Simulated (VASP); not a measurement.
# LiTaO3 (R3c) in VASP: single point with PBE

Aim: the single point of LiTaO3 with PBE.

All numbers are computed with VASP 6.6.1; they aren't measurements. Logs are shortened: lines on timing, memory, paths and dates and some standing lists are left out, and cuts for length are marked.

## 1. The cell of the first run

It takes space group R3c (No. 161, trigonal). Conventional cell: a = 5.154 Å, b = 5.154 Å, c = 13.783 Å, α = 90.00°, β = 90.00°, γ = 120.00°. Li (site symmetry 3) has 6 O at 2.04 to 2.31 Å within 2.7 Å. Within 2.5 Å of Ta (site symmetry 3) lie 6 O at 1.91 to 2.07 Å. O (site symmetry 1) has 2 Ta at 1.91 to 2.07 Å and 2 Li at 2.04 to 2.31 Å within 2.5 Å.

## 2. Single point, PBE

File INCAR:

```
ALGO = Normal ; EDIFF = 1E-6
ENCUT = 750 ; GGA = PE
GGA_COMPAT = False ; ISIF = 2
ISMEAR = 0 ; LASPH = True
LCHARG = True ; LELF = True
LREAL = False ; LVHAR = True
LWAVE = False ; NBANDS = 43
NELM = 120 ; PREC = Accurate
SIGMA = 0.01
```

File KPOINTS:

```
k-points
0
Gamma
  6 6 6
```

File POSCAR:

```
LiTaO3
1.0
    2.5770000000      1.4878320000      4.5943330000
   -2.5770000000      1.4878320000      4.5943330000
    0.0000000000     -2.9756630000      4.5943330000
Li Ta O
2 2 6
Direct
    0.2808000000      0.2808000000      0.2808000000
    0.7808000000      0.7808000000      0.7808000000
    0.0009000000      0.0009000000      0.0009000000
    0.5009000000      0.5009000000      0.5009000000
    0.1192700000      0.3637000000      0.7264300000
    0.7264300000      0.1192700000      0.3637000000
    0.3637000000      0.7264300000      0.1192700000
    0.2264300000      0.8637000000      0.6192700000
    0.8637000000      0.6192700000      0.2264300000
    0.6192700000      0.2264300000      0.8637000000
```

Potentials or basis: VASP PAW PBE potentials, release 64 (Li_sv, Ta_pv, O).

On the command line:

```
cat potpaw_PBE.64/Li_sv/POTCAR potpaw_PBE.64/Ta_pv/POTCAR potpaw_PBE.64/O/POTCAR > POTCAR
mpirun -np 1 vasp_std > vasp.out
```

OUTCAR:

```text
EDIFF = 1E-6
   ENCUT = 750
   GGA = PE
   ISIF = 2
   ISMEAR = 0
   LASPH = True
   LREAL = False
   NELM = 120
   PREC = Accurate

 ion  position               nearest neighbor table
   1  0.281  0.281  0.281-  10 2.04   9 2.04   8 2.04   4 3.03   3 3.07   3 3.07   3 3.07
   2  0.781  0.781  0.781-   6 2.04   5 2.04   7 2.04   3 3.03   4 3.07   4 3.07   4 3.07
   3  0.001  0.001  0.001-   6 1.91   7 1.91   5 1.91   8 2.07  10 2.07   9 2.07   2 3.03   1 3.07
                             1 3.07   1 3.07
   4  0.501  0.501  0.501-  10 1.91   8 1.91   9 1.91   7 2.07   6 2.07   5 2.07   1 3.03   2 3.07
                             2 3.07   2 3.07
   5  0.119  0.364  0.726-   3 1.91   2 2.04   4 2.07
   6  0.726  0.119  0.364-   3 1.91   2 2.04   4 2.07
   7  0.364  0.726  0.119-   3 1.91   2 2.04   4 2.07
   8  0.226  0.864  0.619-   4 1.91   1 2.04   3 2.07
   9  0.864  0.619  0.226-   4 1.91   1 2.04   3 2.07
  10  0.619  0.226  0.864-   4 1.91   1 2.04   3 2.07

  LATTYP: Found a trigonal (rhomboedric) cell.
 ALAT       =     5.4737983864
 COS(alpha) =     0.5567168039

  Lattice vectors:

 A1 = (   2.5770000000,   1.4878320000,   4.5943330000)
 A2 = (  -2.5770000000,   1.4878320000,   4.5943330000)
 A3 = (   0.0000000000,  -2.9756630000,   4.5943330000)

Analysis of symmetry for initial positions (statically):
=====================================================================
 Subroutine PRICEL returns:
 Original cell was already a primitive cell.

 Routine SETGRP: Setting up the symmetry group for a
 trigonal (rhombohedral) supercell.

 Subroutine GETGRP returns: Found  6 space group operations
 (whereof  3 operations were pure point group operations)
 out of a pool of 12 trial point group operations.

The static configuration has the point symmetry C_3 .
 The point group associated with its full space group is C_3v.

Analysis of symmetry for dynamics (positions and initial velocities):
=====================================================================
 Subroutine PRICEL returns:
 Original cell was already a primitive cell.

 Routine SETGRP: Setting up the symmetry group for a
 trigonal (rhombohedral) supercell.

 Subroutine GETGRP returns: Found  6 space group operations
 (whereof  3 operations were pure point group operations)
 out of a pool of 12 trial point group operations.

The dynamic configuration has the point symmetry C_3 .
 The point group associated with its full space group is C_3v.

 Subroutine INISYM returns: Found  6 space group operations
 (whereof  3 operations are pure point group operations),
 and found     1 'primitive' translations

----------------------------------------------------------------------------------------

                                     Primitive cell

  volume of cell :     105.6920

  direct lattice vectors                    reciprocal lattice vectors
     2.577000000  1.487832000  4.594333000     0.194024059  0.112019841  0.072553142
    -2.577000000  1.487832000  4.594333000    -0.194024059  0.112019841  0.072553142
     0.000000000 -2.975663000  4.594333000     0.000000000 -0.224039682  0.072553167

  length of vectors
     5.473798386  5.473798386  5.473798133     0.235494668  0.235494668  0.235494673

  position of ions in fractional coordinates (direct lattice)
     0.280800000  0.280800000  0.280800000
     0.780800000  0.780800000  0.780800000
     0.000900000  0.000900000  0.000900000
     0.500900000  0.500900000  0.500900000
     0.119270000  0.363700000  0.726430000
     0.726430000  0.119270000  0.363700000
     0.363700000  0.726430000  0.119270000
     0.226430000  0.863700000  0.619270000
     0.863700000  0.619270000  0.226430000
     0.619270000  0.226430000  0.863700000

  ion indices of the primitive-cell ions
   primitive index   ion index
                 1           1
                 2           2
                 3           3
                 4           4
                 5           5
                 6           6
                 7           7
                 8           8
                 9           9
                10          10

----------------------------------------------------------------------------------------

 KPOINTS: k-points

Automatic generation of k-mesh.
 Grid dimensions read from file:
 generate k-points for:    6    6    6

 Generating k-lattice:

  Cartesian coordinates                     Fractional coordinates (reciprocal lattice)
     0.032337343  0.018669973  0.012092190     0.166666667 -0.000000000  0.000000000
    -0.032337343  0.018669973  0.012092190    -0.000000000  0.166666667  0.000000000
     0.000000000 -0.037339947  0.012092194    -0.000000000 -0.000000000  0.166666667

  Length of vectors
     0.039249111  0.039249111  0.039249112

  Shift w.r.t. Gamma in fractional coordinates (k-lattice)
     0.000000000  0.000000000  0.000000000

 Subroutine IBZKPT returns following result:
 ===========================================

 Found     32 irreducible k-points:

 Following reciprocal coordinates:
            Coordinates               Weight
  0.000000  0.000000  0.000000      1.000000
  0.166667  0.000000 -0.000000      6.000000
  0.333333  0.000000  0.000000      6.000000
  0.500000  0.000000  0.000000      3.000000
  0.166667  0.166667 -0.000000      6.000000
  0.333333  0.166667  0.000000     12.000000
[... 16 lines left out ...]
  0.500000  0.500000  0.166667      6.000000
 -0.333333  0.500000  0.166667     12.000000
 [... further k-points ...]
   k-points           NKPTS =     32   k-points in BZ     NKDIM =     32   number of bands    NBANDS=     43
   number of dos      NEDOS =    301   number of ions     NIONS =     10
   total plane-waves  NPLWV = 125000
   dimension x,y,z NGX =    50 NGY =   50 NGZ =   50
   dimension x,y,z NGXF=   100 NGYF=  100 NGZF=  100
   ions per type =               2   2   6
   NGX,Y,Z   is equivalent  to a cutoff of  15.19, 15.19, 15.19 a.u.
   NGXF,Y,Z  is equivalent  to a cutoff of  30.37, 30.37, 30.37 a.u.
 SYSTEM =  unknown system
   PREC   = accura    normal or accurate (medium, high low for compatibility)
   ISTART =      0    job   : 0-new  1-cont  2-samecut
   ICHARG =      2    charge: 1-file 2-atom 10-const
   ISPIN  =      1    spin polarized calculation?
   LNONCOLLINEAR =      F non collinear calculations
   LSORBIT =      F    spin-orbit coupling
   LASPH  =      T    aspherical Exc in radial PAW
   ENCUT  =  750.0 eV  55.12 Ry    7.42 a.u.  12.22 12.22 12.22*2*pi/ulx,y,z
   NELM   =    120;   NELMIN=  2; NELMDL= -5     # of ELM steps
   EDIFF  = 0.1E-05   stopping-criterion for ELM
   LREAL  =      F    real-space projection
   EDIFFG = 0.1E-04   stopping-criterion for IOM
   NSW    =      0    number of steps for IOM
   IBRION =     -1    ionic relax: 0-MD 1-quasi-New 2-CG
   NFREE  =      0    steps in history (QN), initial steepest desc. (CG)
   ISIF   =      2    stress and relaxation
   ISYM   =      2    0-nonsym 1-usesym 2-fastsym
   POTIM  = 0.5000    time-step for ionic-motion
   TEBEG  =    0.0;   TEEND  =   0.0 temperature during run
   PSTRESS=    0.0 pullay stress
   NELECT =      64.0000    total number of electrons
   NUPDOWN=      -1.0000    fix difference up-down
   EMIN   =  10.00;   EMAX   =-10.00  energy-range for DOS
   EFERMI =   0.00;   METHOD = LEGACY
   ISMEAR =     0;   SIGMA  =   0.01  broadening in eV -4-tet -1-fermi 0-gaus
   EFERMI_NEDOS =   21; number of points for ismear=-14 and -15
   IALGO  =     38    algorithm
   IMIX   =      4    mixing-type and parameters
     AMIX     =   0.40;   BMIX     =  1.00
     AMIX_MAG =   1.60;   BMIX_MAG =  1.00
  volume/ion in A,a.u.               =      10.57        71.32
  Fermi-wavevector in a.u.,A,eV,Ry     =   1.385014  2.617297 26.099565  1.918264
  Thomas-Fermi vector in A             =   2.509464
   LORBIT       =      0    0 simple, 1 ext, 2 COOP (PROOUT), +10 PAW based schemes
   GGA     = PE    functional components
   LHFCALC =     F    Hartree Fock is set to
   AEXX    =    0.0000 exact exchange contribution
   IVDW    =     0    specifies the selected vdW correction
   LEPSILON=     F    determine dielectric tensor
   LRPA    =     F    only Hartree local field effects (RPA)
 non-spin polarized calculation
 Gauss-broadening in eV      SIGMA  =   0.01
  energy-cutoff  :      750.00
  volume of cell :      105.69
 maximum number of plane-waves:      4958
 NGX is ok and might be reduce to    50
   NGX = 25   NGY = 25   NGZ = 25

 number of electron      63.9999994 magnetization

 Free energy of the ion-electron system (eV)
  ---------------------------------------------------
  ext. energy  EPLUGINS =         0.00000000
  ---------------------------------------------------
  free energy    TOTEN  =       -84.36939754 eV

  energy without entropy =      -84.36939754  energy(sigma->0) =      -84.36939754

 E-fermi :   1.9211     XC(G=0): -10.8618

 val. band max:        1.7628885860   @ k =   0.1667   0.1667   0.1667
 cond. band min:       5.6368978300   @ k =   0.0000   0.0000   0.0000
 fundamental gap:      3.8740092440
 Fermi energy:         1.9211160511

 k-point     1 :       0.0000    0.0000    0.0000
  band No.  band energies     occupation
      1     -40.9181      2.00000
      2     -40.9155      2.00000
      3     -31.8933      2.00000
      4     -31.8933      2.00000
      5     -31.8624      2.00000
      6     -31.7791      2.00000
[... 35 lines left out ...]
     42      12.2127      0.00000
     43      13.2688      0.00000

 k-point     2 :       0.1667    0.0000   -0.0000
  band No.  band energies     occupation
      1     -40.9180      2.00000
      2     -40.9157      2.00000
      3     -31.8867      2.00000
      4     -31.8859      2.00000
      5     -31.8533      2.00000
      6     -31.7875      2.00000
[... 1004 lines left out ...]
 k-point    24 :      -0.3333    0.5000    0.1667
  band No.  band energies     occupation
      1     -40.9171      2.00000
      2     -40.9166      2.00000
      3     -31.8979      2.00000
      4     -31.8958      2.00000
      5     -31.8567      2.00000
      6     -31.7962      2.00000
[... 35 lines left out ...]
     42      11.9349      0.00000
     43      12.5095      0.00000

 [... further k-points ...]

------------------------ aborting loop because EDIFF is reached ----------------------------------------

  FORCE on cell =-STRESS in cart. coord.  units (eV):
  Direction    XX          YY          ZZ          XY          YZ          ZX
  --------------------------------------------------------------------------------------
  -------------------------------------------------------------------------------------
  Total        3.8262820      3.8262821      3.7468885      0.0000000      0.0000003      0.0000000
  in kB       58.0023540     58.0023558     56.7988327      0.0000000      0.0000041      0.0000000
  external PRESSURE =      57.6011808 kB  Pullay stress =       0.0000000 kB

 VOLUME and BASIS-vectors are now :
 -----------------------------------------------------------------------------
  energy-cutoff  :      750.00
  volume of cell :      105.69
      direct lattice vectors                 reciprocal lattice vectors
     2.577000000  1.487832000  4.594333000     0.194024059  0.112019841  0.072553142
    -2.577000000  1.487832000  4.594333000    -0.194024059  0.112019841  0.072553142
     0.000000000 -2.975663000  4.594333000     0.000000000 -0.224039682  0.072553167

 POSITION                                       TOTAL-FORCE (eV/Angst)
 -----------------------------------------------------------------------------------
      0.00000      0.00000      3.87027        -0.000000      0.000000      0.048076
      0.00000      0.00000     10.76177        -0.000000      0.000000      0.048076
      0.00000      0.00000      0.01240        -0.000000     -0.000000     -0.260737
      0.00000      0.00000      6.90390        -0.000000     -0.000000     -0.260737
     -0.62990     -1.44303      5.55639        -0.235728      0.146167      0.070887
      1.56465      0.17601      5.55639        -0.008721     -0.277230      0.070887
     -0.93476      1.26702      5.55639         0.244449      0.131063      0.070887
     -1.64224     -0.22081      7.85355        -0.244449      0.131063      0.070887
      0.62990      1.53263      7.85355         0.235728      0.146167      0.070887
      1.01235     -1.31182      7.85355         0.008721     -0.277230      0.070887
 -----------------------------------------------------------------------------------
    total drift:                               -0.000000     -0.000004      0.000269

  FREE ENERGIE OF THE ION-ELECTRON SYSTEM (eV)
  ---------------------------------------------------
  free  energy   TOTEN  =       -84.3693975419 eV

  energy  without entropy=      -84.3693975419  energy(sigma->0) =      -84.36939754
```

It took 12 min on 1 thread of Oxide Virtual Turin-like, shared host; peak memory 0.43 GiB.

Results:

- Free energy: -84.3694 eV
- Pressure: 5.8 GPa
- Largest force: 0.286 eV/Å
- Band gap on the k mesh: 3.87 eV (least direct gap 3.89 eV)

Forces on the atoms (eV/Å):
```
Li   0.000  0.000  0.048
Li   0.000  0.000  0.048
Ta   0.000  0.000 -0.261
Ta   0.000  0.000 -0.261
O   -0.236  0.146  0.071
O   -0.009 -0.277  0.071
O    0.244  0.131  0.071
O   -0.244  0.131  0.071
O    0.236  0.146  0.071
O    0.009 -0.277  0.071
```

Levels at points of the mesh, in eV from the valence-band top:
```csv
k point,band 28,band 29,band 30,band 31,band 32,band 33,band 34,band 35,band 36,band 37
"(0.00, 0.00, 0.00)",-0.49,-0.49,-0.37,-0.02,-0.02,3.87,3.87,4.22,5.91,5.91
"(0.50, 0.00, 0.00)",-0.39,-0.35,-0.35,-0.25,-0.25,4.66,4.66,5.33,5.33,5.56
"(0.50, 0.50, 0.00)",-1.02,-0.87,-0.58,-0.44,-0.26,3.94,4.58,5.17,5.25,5.99
"(0.50, 0.50, 0.50)",-0.70,-0.30,-0.30,-0.30,-0.30,5.24,5.24,5.52,5.52,5.52
```

Caveat: the cell stands under pressure; spin-orbit coupling is left out, which moves the levels of the heavy elements.
